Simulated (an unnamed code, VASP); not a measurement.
**C in VASP and in the unnamed code**

The input INCAR:

```
SYSTEM = C
  PREC = Accurate
  ENCUT = 910
  EDIFF = 1E-6
  ISMEAR = 0
  SIGMA = 0.05
  LREAL = .False.
  LASPH = .True.
  NELM = 120
  ALGO = Normal
  ISIF = 2
  LWAVE = .False.
  LCHARG = .False.
  NBANDS = 11
  GGA_COMPAT = .False.
```

KPOINTS

```
regular mesh
0
Gamma
  12 12 12
  0 0 0
```

POSCAR

```
C
1.0
    0.0000000000      1.9445543299      1.6730671760
    1.6796888139      0.0000000000      1.6730671760
    1.6796888139      1.9445543299      0.0000000000
C
2
Direct
    0.5000000000      0.5000000000      0.5000000000
    0.7500000000      0.7500000000      0.7500000000
```

Input for the unnamed code:

```yaml
crystal:
  lattice:
    - [0.0, 1.9445543299, 1.673067176]
    - [1.6796888139, 0.0, 1.673067176]
    - [1.6796888139, 1.9445543299, 0.0]
  atoms:
    - { symbol: C, position: [0.5, 0.5, 0.5] }
    - { symbol: C, position: [0.75, 0.75, 0.75] }
basis:
  ecutwfc: 520.0
kpoints:
  mp_grid: { grid: [12, 12, 12] }
hamiltonian:
  xc: lda
  pseudopotentials: { kind: paw, paw: { folder: soft_1 } }
scf:
  occupations: { method: gaussian, width: 0.05 }
output:
  forces: true
  stress: true
  eigenvalues: true
```

Change from the starting cell: strain +e along x and -e along y -0.0750, strain +e along z and -e/2 along x and y -0.0525.

Alike in both runs: task single point; functional LDA; k mesh 12 × 12 × 12; occupations gaussian, width 0.05 eV; no spin polarisation.

```csv
,VASP,unnamed code
version,VASP 6.6.1,unnamed code
potentials or method,"VASP PAW LDA potentials, release 64 (C_h), cutoff 910 eV","scalar-relativistic, plane waves, PAW"
valence electrons in the cell,8,8
```

VASP gave:

```
gap on the k mesh at the Fermi level (eV) : 2.25
least direct gap on the mesh (eV)         : 4.31
```

Problem. Estimate the unnamed code's values.

Solution. gap on the k mesh at the Fermi level (eV): 2.26; least direct gap on the mesh (eV): 4.31.

LDA's correlation is that of Perdew and Zunger in VASP and of Perdew and Wang (1992) in the unnamed code.

Noted on VASP's run: the cutoff is short for stress, so the pressure is rough.

Run times:

- unnamed code: 1.9 s of wall time on 1 thread of an Arm Neoverse V2, started by `dft run input.yaml --threads 1 --pin off --max-ram 2048MiB --backend cpu --events-out ev --progress --plain --runs-dir out`.

Each time is that of a single run on a shared host, so it is rough. A run may also have computed things that aren't shown. The unnamed code was a development build. These times show the scale of the cost.
